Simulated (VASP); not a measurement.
# Sc2TaO2 (I4/mmm) in VASP: single point with PBE

Aim: the single point of Sc2TaO2 with PBE.

Program: VASP 6.6.1. These are calculated values, not measurements. Logs are shortened: lines on timing, memory, paths and dates and some standing lists are left out, and cuts for length are marked.

## Step 1: The cell of the first run

Symmetry: I4/mmm, No. 139, tetragonal system. The conventional cell has a = 3.924 Å, b = 3.924 Å, c = 9.047 Å, α = 90.00°, β = 90.00°, γ = 90.00°. Within 3.1 Å of Sc (site symmetry 4mm) lie 4 O at 2.24 Å and 1 Sc at 2.35 Å and 4 Ta at 3.01 Å. Within 4.0 Å of Ta (site symmetry 4/mmm) lie 8 O at 2.99 Å and 10 Sc at 3.01 to 3.35 Å and 4 Ta at 3.92 Å. Within 3.0 Å of O (site symmetry -4m2) lie 4 Sc at 2.24 Å and 4 O at 2.77 Å and 4 Ta at 2.99 Å.

The cell was generated, and may not be a known phase.

## Step 2: Single point, PBE

INCAR

```
SYSTEM = Sc2TaO2
  ALGO = Normal
  EDIFF = 1E-6
  ENCUT = 600
  GGA = PE
  GGA_COMPAT = .FALSE.
  ISIF = 2
  ISMEAR = 0
  LASPH = .TRUE.
  LCHARG = .TRUE.
  LELF = .TRUE.
  LREAL = .FALSE.
  LVHAR = .TRUE.
  LWAVE = .FALSE.
  NBANDS = 30
  NELM = 120
  PREC = Accurate
  SIGMA = 0.1
```

KPOINTS

```
k-points
0
G
  6 6 6
  0 0 0
```

POSCAR

```
Sc2TaO2
1.0
   -1.9620342700      1.9620342700      4.5236699200
    1.9620342700     -1.9620342700      4.5236699200
    1.9620342700      1.9620342700     -4.5236699200
Sc Ta O
2 1 2
Direct
    0.3700270400      0.3700270400      0.0000000000
    0.6299729600      0.6299729600      0.0000000000
    0.0000000000      0.0000000000      0.0000000000
    0.2500000000      0.7500000000      0.5000000000
    0.7500000000      0.2500000000      0.5000000000
```

Potentials or basis: VASP PAW PBE potentials, release 64 (Sc_sv, Ta_pv, O).

Run with:

```console
$ cat potpaw_PBE.64/Sc_sv/POTCAR potpaw_PBE.64/Ta_pv/POTCAR potpaw_PBE.64/O/POTCAR > POTCAR
$ mpirun -np 1 vasp_std > vasp.out
```

OUTCAR:

```text
SYSTEM = Sc2TaO2
   EDIFF = 1E-6
   ENCUT = 600
   GGA = PE
   ISIF = 2
   ISMEAR = 0
   LASPH = .TRUE.
   LREAL = .FALSE.
   NELM = 120
   PREC = Accurate

 ion  position               nearest neighbor table
   1  0.370  0.370  0.000-   4 2.24   5 2.24   4 2.24   5 2.24   2 2.35   3 3.01   3 3.01   3 3.01
                             3 3.01   3 3.35
   2  0.630  0.630  0.000-   4 2.24   5 2.24   4 2.24   5 2.24   1 2.35   3 3.01   3 3.01   3 3.01
                             3 3.01   3 3.35
   3  0.000  0.000  0.000-   2 3.01   2 3.01   1 3.01   1 3.01   2 3.01   2 3.01   1 3.01   1 3.01
                             1 3.35   2 3.35
   4  0.250  0.750  0.500-   1 2.24   2 2.24   1 2.24   2 2.24
   5  0.750  0.250  0.500-   1 2.24   2 2.24   1 2.24   2 2.24

  LATTYP: Found a body centered tetragonal cell.
 ALAT       =     3.9240685400
 C/A-ratio  =     2.3056018894

  Lattice vectors:

 A1 = (  -1.9620342700,   1.9620342700,   4.5236699200)
 A2 = (   1.9620342700,  -1.9620342700,   4.5236699200)
 A3 = (   1.9620342700,   1.9620342700,  -4.5236699200)

Analysis of symmetry for initial positions (statically):
=====================================================================
 Subroutine PRICEL returns:
 Original cell was already a primitive cell.

 Routine SETGRP: Setting up the symmetry group for a
 body centered tetragonal supercell.

 Subroutine GETGRP returns: Found 16 space group operations
 (whereof 16 operations were pure point group operations)
 out of a pool of 16 trial point group operations.

The static configuration has the point symmetry D_4h.

Analysis of symmetry for dynamics (positions and initial velocities):
=====================================================================
 Subroutine PRICEL returns:
 Original cell was already a primitive cell.

 Routine SETGRP: Setting up the symmetry group for a
 body centered tetragonal supercell.

 Subroutine GETGRP returns: Found 16 space group operations
 (whereof 16 operations were pure point group operations)
 out of a pool of 16 trial point group operations.

The dynamic configuration has the point symmetry D_4h.

 Subroutine INISYM returns: Found 16 space group operations
 (whereof 16 operations are pure point group operations),
 and found     1 'primitive' translations

[... 99 lines left out ...]
   NELM   =    120;   NELMIN=  2; NELMDL= -5     # of ELM steps
   EDIFF  = 0.1E-05   stopping-criterion for ELM
   LREAL  =      F    real-space projection
   EDIFFG = 0.1E-04   stopping-criterion for IOM
   NSW    =      0    number of steps for IOM
   IBRION =     -1    ionic relax: 0-MD 1-quasi-New 2-CG
   NFREE  =      0    steps in history (QN), initial steepest desc. (CG)
   ISIF   =      2    stress and relaxation
   ISYM   =      2    0-nonsym 1-usesym 2-fastsym
   POTIM  = 0.5000    time-step for ionic-motion
   TEBEG  =    0.0;   TEEND  =   0.0 temperature during run
   PSTRESS=    0.0 pullay stress
   NELECT =      45.0000    total number of electrons
   NUPDOWN=      -1.0000    fix difference up-down
   EMIN   =  10.00;   EMAX   =-10.00  energy-range for DOS
   EFERMI =   0.00;   METHOD = LEGACY
   ISMEAR =     0;   SIGMA  =   0.10  broadening in eV -4-tet -1-fermi 0-gaus
   EFERMI_NEDOS =   21; number of points for ismear=-14 and -15
   IALGO  =     38    algorithm
   IMIX   =      4    mixing-type and parameters
     AMIX     =   0.40;   BMIX     =  1.00
     AMIX_MAG =   1.60;   BMIX_MAG =  1.00
  volume/ion in A,a.u.               =      13.93        94.01
  Fermi-wavevector in a.u.,A,eV,Ry     =   1.415221  2.674380 27.250441  2.002851
  Thomas-Fermi vector in A             =   2.536682
   LORBIT       =      0    0 simple, 1 ext, 2 COOP (PROOUT), +10 PAW based schemes
   GGA     = PE    functional components
   LHFCALC =     F    Hartree Fock is set to
   AEXX    =    0.0000 exact exchange contribution
   IVDW    =     0    specifies the selected vdW correction
   LEPSILON=     F    determine dielectric tensor
   LRPA    =     F    only Hartree local field effects (RPA)
 non-spin polarized calculation
 Gauss-broadening in eV      SIGMA  =   0.10
  energy-cutoff  :      600.00
  volume of cell :       69.66
 maximum number of plane-waves:      2342
   NGX = 21   NGY = 21   NGZ = 21

 number of electron      45.0000000 magnetization

 Free energy of the ion-electron system (eV)
  ---------------------------------------------------
  ext. energy  EPLUGINS =         0.00000000
  ---------------------------------------------------
  free energy    TOTEN  =       -38.88666152 eV

  energy without entropy =      -38.86091010  energy(sigma->0) =      -38.87378581

 E-fermi :   5.8439     XC(G=0): -11.6237

 val. band max:        5.8374862920   @ k =  -0.1667  -0.3333   0.1667
 cond. band min:       5.8481437926   @ k =   0.5000   0.5000   0.3333
 fundamental gap:      0.0106575006
 Fermi energy:         5.8439211209

 k-point     1 :       0.0000    0.0000    0.0000
  band No.  band energies     occupation
      1     -43.5470      2.00000
      2     -43.1976      2.00000
      3     -29.7527      2.00000
      4     -29.1222      2.00000
      5     -29.1222      2.00000
      6     -23.0496      2.00000
[... 781 lines left out ...]
     29       8.9169      0.00000
     30       9.4825      0.00000

 [... further k-points ...]

------------------------ aborting loop because EDIFF is reached ----------------------------------------

  FORCE on cell =-STRESS in cart. coord.  units (eV):
  Direction    XX          YY          ZZ          XY          YZ          ZX
  --------------------------------------------------------------------------------------
  -------------------------------------------------------------------------------------
  Total       -2.2073790     -2.2073790      7.3246627      0.0000000      0.0000000      0.0000000
  in kB      -50.7719002    -50.7719002    168.4744847      0.0000000      0.0000000      0.0000000
  external PRESSURE =      22.3102281 kB  Pullay stress =       0.0000000 kB

 VOLUME and BASIS-vectors are now :
 -----------------------------------------------------------------------------
  energy-cutoff  :      600.00
  volume of cell :       69.66
      direct lattice vectors                 reciprocal lattice vectors
    -1.962034270  1.962034270  4.523669920     0.000000000  0.254837547  0.110529727
     1.962034270 -1.962034270  4.523669920     0.254837547  0.000000000  0.110529727
     1.962034270  1.962034270 -4.523669920     0.254837547  0.254837547  0.000000000

 POSITION                                       TOTAL-FORCE (eV/Angst)
 -----------------------------------------------------------------------------------
      0.00000      0.00000      3.34776        -0.000000     -0.000000     -5.603323
      0.00000      0.00000      5.69958         0.000000      0.000000      5.603323
      0.00000      0.00000      0.00000        -0.000000     -0.000000     -0.000000
      1.96203      0.00000      2.26183        -0.000000     -0.000000     -0.000000
      0.00000      1.96203      2.26183        -0.000000     -0.000000     -0.000000
 -----------------------------------------------------------------------------------
    total drift:                                0.000000     -0.000000      0.000000

  FREE ENERGIE OF THE ION-ELECTRON SYSTEM (eV)
  ---------------------------------------------------
  free  energy   TOTEN  =       -38.8866615225 eV

  energy  without entropy=      -38.8609101031  energy(sigma->0) =      -38.87378581
```

OSZICAR:

```text
N       E                     dE             d eps       ncg     rms          rms(c)
DAV:   1     0.729610873918E+03    0.72961E+03   -0.23638E+04  1800   0.182E+03
DAV:   2     0.501244279730E+02   -0.67949E+03   -0.66668E+03  1888   0.618E+02
DAV:   3    -0.412141527022E+02   -0.91339E+02   -0.87823E+02  2954   0.207E+02
DAV:   4    -0.458032870943E+02   -0.45891E+01   -0.44737E+01  2944   0.476E+01
DAV:   5    -0.458737664142E+02   -0.70479E-01   -0.68947E-01  2902   0.633E+00    0.198E+01
DAV:   6    -0.399197341396E+02    0.59540E+01   -0.42271E+01  2840   0.422E+01    0.104E+01
DAV:   7    -0.390529544620E+02    0.86678E+00   -0.58401E+00  2840   0.146E+01    0.496E+00
DAV:   8    -0.389360723353E+02    0.11688E+00   -0.11558E+00  2472   0.568E+00    0.184E+00
DAV:   9    -0.388900287784E+02    0.46044E-01   -0.22594E-01  2850   0.376E+00    0.705E-01
DAV:  10    -0.388868921381E+02    0.31366E-02   -0.30022E-02  2862   0.158E+00    0.333E-01
DAV:  11    -0.388868103648E+02    0.81773E-04   -0.56432E-03  3132   0.540E-01    0.936E-02
DAV:  12    -0.388866669603E+02    0.14340E-03   -0.91217E-04  3242   0.239E-01    0.252E-02
DAV:  13    -0.388866630337E+02    0.39266E-05   -0.41997E-05  2474   0.541E-02    0.813E-03
DAV:  14    -0.388866615337E+02    0.15000E-05   -0.89424E-06  2528   0.265E-02    0.292E-03
DAV:  15    -0.388866615225E+02    0.11236E-07   -0.89005E-07  1422   0.926E-03
   1 F= -.38886662E+02 E0= -.38873786E+02  d E =-.257514E-01
```

stdout:

```text
POSCAR found type information on POSCAR ScTaO
 POSCAR found :  3 types and       5 ions
 scaLAPACK will be used
 LDA part: xc-table for (Slater+PW92), standard interpolation
 POSCAR, INCAR and KPOINTS ok, starting setup
 FFT: planning ... GRIDC
 FFT: planning ... GRID_SOFT
 FFT: planning ... GRID
 WAVECAR not read
 entering main loop
```

Run time: 2.7 min. Hardware: 1 thread of Intel Xeon 8481C, shared host; peak memory 0.3 GiB.

Results:

```yaml
Free_energy: -38.8867 eV
Pressure: 2.2 GPa
Largest_force: 5.603 eV/Å
Band_gap_on_the_k_mesh: zero (an odd number of electrons rules out a gap without spin polarisation)
```

Forces in eV/Å, atoms in the order of the input:
```
Sc   0.000  0.000 -5.603
Sc   0.000  0.000  5.603
Ta   0.000  0.000  0.000
O    0.000  0.000  0.000
O    0.000  0.000  0.000
```

Stress tensor (GPa, compression positive):
```
-5.08  0.00  0.00
 0.00 -5.08  0.00
 0.00  0.00 16.85
```

Levels at points of the mesh, in eV from the Fermi level:
| k point | band 18 | band 19 | band 20 | band 21 | band 22 | band 23 | band 24 | band 25 | band 26 | band 27 |
| --- | --- | --- | --- | --- | --- | --- | --- | --- | --- | --- |
| (0.00, 0.00, 0.00) | -4.12 | -3.41 | -3.41 | -1.00 | -0.37 | 0.10 | 0.85 | 0.85 | 1.07 | 1.25 |
| (0.50, 0.00, 0.00) | -4.74 | -4.70 | -2.93 | -1.22 | 0.12 | 0.19 | 0.21 | 0.38 | 1.47 | 1.68 |
| (0.50, 0.50, 0.00) | -3.38 | -3.32 | -1.64 | -0.91 | -0.53 | -0.25 | -0.02 | 0.16 | 0.89 | 1.84 |
| (0.50, 0.50, 0.50) | -3.40 | -3.40 | -2.40 | -1.76 | -0.70 | 0.58 | 0.58 | 0.60 | 1.20 | 1.20 |

Caveat: the stress differs along the axes, from -5 to 17 GPa; spin-orbit coupling is left out, which moves the levels of the heavy elements; forces of over 1 eV/Å act on the atoms, so gaps and moduli don't describe the material at rest.
